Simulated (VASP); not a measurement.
Set up this calculation in VASP 6.6.1, as the native input.

* Task: relaxation of cell and atoms
* Functional: PBE
* Potentials or basis: VASP PAW PBE potentials, release 64 (Ca_sv, S)
* Cutoff: 600 eV
* k mesh: 6 × 6 × 4
* Occupations: gaussian, width 0.1 eV
* Spin: no spin polarisation
* Dipole correction: no
* Further INCAR settings: ALGO = Normal; EDIFF = 1e-06; IBRION = 2; EDIFFG = -0.04; NSW = 90; ISIF = 3

The structure of CaS2 lies in POSCAR:

```
CaS2
1.0
    2.3526667500     -2.3526667500      0.0000000000
    2.3526667500      2.3526667500      0.0000000000
   -1.1763333700      0.0000000000      4.3880126400
Ca S
1 2
Direct
    0.5000000000      0.5000000000      0.5000000000
    0.0000000000      0.5000000000      0.0000000000
    0.5000000000      0.0000000000      0.0000000000
```

One way to write it, as run:

INCAR

```
  PREC = Accurate
  ENCUT = 600
  EDIFF = 1E-6
  ISMEAR = 0
  SIGMA = 0.1
  LREAL = F
  LASPH = T
  NELM = 100
  ALGO = Normal
  ISIF = 3
  LWAVE = F
  LCHARG = F
  GGA = PE
  IBRION = 2
  NSW = 90
  EDIFFG = -0.04
```

KPOINTS

```
regular mesh
0
Gamma
  6 6 4
```

Potentials or basis: VASP PAW PBE potentials, release 64 (Ca_sv, S).

Command:

```console
$ cat potpaw_PBE.64/Ca_sv/POTCAR potpaw_PBE.64/S/POTCAR > POTCAR
$ mpirun -np 1 vasp_std > vasp.out
```

Results of the run:

```yaml
Relaxed_volume: 22.75 Å³/atom
Relaxed_cell: a = 4.353 Å, b = 4.353 Å, c = 3.857 Å, α = 90.00°, β = 90.00°, γ = 110.96°
Space_group_after_relaxing_to_0.1_Å: Cmmm (No. 65)
Energy_gained_by_relaxing: 1149.1 meV/atom
Ionic_steps: 31
Pressure_after_relaxing: 0.0 GPa
Band_gap_on_the_k_mesh: zero (bands 11 and 12 overlap by 1.58 eV)
```

Caveat: the volume moved by over 15 % at a fixed basis, so the end points are rough.

Run time: 4.8 min on 1 thread of Intel(R) Xeon(R) 6975P-C (Granite Rapids) (shared host), peak memory 0.21 GiB.
